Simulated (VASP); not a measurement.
Here is a VASP 6.6.1 calculation.

File INCAR:

```
ALGO     = Normal         # electronic algorithm
EDIFF    = 1E-7           # SCF threshold, eV
EDIFFG   = -0.08          # ionic threshold
ENCUT    = 600            # plane-wave cutoff, eV
GGA      = PE             # functional
GGA_COMPAT= F            
IBRION   = 2              # ionic algorithm
ISIF     = 3              # what is computed and relaxed
ISMEAR   = 0              # smearing method
LASPH    = T              # aspherical terms in the spheres
LCHARG   = F              # write CHGCAR
LREAL    = F              # projectors in reciprocal space
LWAVE    = F              # write WAVECAR
NELM     = 120            # most SCF steps
NELMIN   = 4            
NSW      = 36             # ionic steps
PREC     = Accurate       # precision mode
SIGMA    = 0.15           # smearing width, eV
```

KPOINTS

```
k-points
0
Gamma
  3 3 3
```

POSCAR

```
Nb2SnB2O
1.0
    4.4961471600      0.0000000000      0.0000000000
    0.0000000000      4.4961471600      0.0000000000
    0.0000000000      0.0000000000      4.3092021800
Nb Sn B O
2 1 2 1
Direct
    0.0000000000      0.5000000000      0.5000000000
    0.5000000000      0.0000000000      0.5000000000
    0.5000000000      0.5000000000      0.5000000000
    0.5000000000      0.5000000000      0.0000000000
    0.0000000000      0.0000000000      0.0000000000
    0.0000000000      0.0000000000      0.5000000000
```

Potentials or basis: VASP PAW PBE potentials, release 64 (Nb_sv, Sn_d, B, O).

Command:

```bash
$ cat potpaw_PBE.64/Nb_sv/POTCAR potpaw_PBE.64/Sn_d/POTCAR potpaw_PBE.64/B/POTCAR potpaw_PBE.64/O/POTCAR > POTCAR
$ mpirun -np 1 vasp_std > vasp.out
```

(1) What does it give for the relaxed cell?

(2) Predict the band gap on the k mesh.

(3) What does it give for the space group after relaxing (to 0.1 Å)?

(4) What does it give for the relaxed volume?

## Answers

(1) a = 5.117 Å, b = 5.117 Å, c = 4.012 Å, α = 90.00°, β = 90.00°, γ = 90.00°.

(2) zero (bands 26 and 27 overlap by 0.70 eV).

(3) P4/mmm (No. 123).

(4) 17.51 Å³/atom.

Caveat: the k points lie up to 0.52 Å⁻¹ apart in the final cell, too coarse for converged energies and pressures of a metal; the volume moved by over 15 % at a fixed basis, so the end points are rough; spin-orbit coupling is left out, which moves the levels of the heavy elements.

The PBE cell relaxation behind this (6 atoms in its input) took 3.9 min of wall time on one MPI rank of Intel Xeon 8481C. The host was shared with other jobs.
